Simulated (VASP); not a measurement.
A run of VASP 6.6.1 is set up as follows.

The input INCAR:

```
SYSTEM = Ga4N4O
PREC = Accurate ; ENCUT = 520
EDIFF = 1E-6 ; ISMEAR = 0
SIGMA = 0.05 ; LREAL = .False.
LASPH = .True. ; NELM = 150
ALGO = Normal ; ISIF = 2
LWAVE = .False. ; LCHARG = .False.
ISPIN = 2 ; MAGMOM = 0 0 0 0 0 0 0 0 2
LORBIT = 11 ; LDIPOL = .True.
IDIPOL = 3 ; DIPOL = 0.5 0.5 0.370
GGA = PE ; NBANDS = 53
```

The input KPOINTS:

```
Automatic mesh
0
Gamma
  9 9 1
  0 0 0
```

POSCAR

```
Ga4N4O
1.0
    3.2186527295      0.0000000000      0.0000000000
   -1.6093263648      2.7874350297      0.0000000000
    0.0000000000      0.0000000000     24.0281843518
N Ga O
4 4 1
Direct
    0.3333333333      0.6666666667      0.1664711716
    0.6666666667      0.3333333333      0.2755823724
    0.3333333333      0.6666666667      0.3877397629
    0.6666666667      0.3333333333      0.4977426840
    0.6666666667      0.3333333333      0.1933710436
    0.3333333333      0.6666666667      0.3024822443
    0.6666666667      0.3333333333      0.4109598618
    0.3333333333      0.6666666667      0.5213953817
    1.0000000000      1.0000000000      0.5698769448
```

Potentials or basis: VASP PAW PBE potentials, release 64 (N, Ga_d, O).

The run is started by

```console
$ cat potpaw_PBE.64/N/POTCAR potpaw_PBE.64/Ga_d/POTCAR potpaw_PBE.64/O/POTCAR > POTCAR
$ mpirun -np 1 vasp_std > vasp.out
```

**Question.** Predict the site moments.

**Answer.** N -0.01, +0.01, +0.03, +0.27; Ga -0.00, +0.00, +0.01 (each value once); O +0.77 μB.

**Question.** Predict the net moment.

**Answer.** 1.32 μB per cell.

**Question.** Predict the largest force.

**Answer.** 3.086 eV/Å.

Forces in eV/Å, atoms in the order of the input:
```
N    0.000  0.000  1.463
N    0.000  0.000  0.962
N    0.000  0.000 -0.964
N    0.000  0.000 -3.086
Ga   0.000  0.000 -1.976
Ga   0.000  0.000 -0.125
Ga   0.000  0.000  1.144
Ga   0.000  0.000  2.525
O    0.000  0.000  0.055
```

Timing: the PBE single point behind this (9 atoms in its input) needed 20 min (wall time) on one MPI rank of Intel Xeon Platinum 8259CL (Skylake/Cascade Lake). The host was shared with other jobs, which can slow a run.
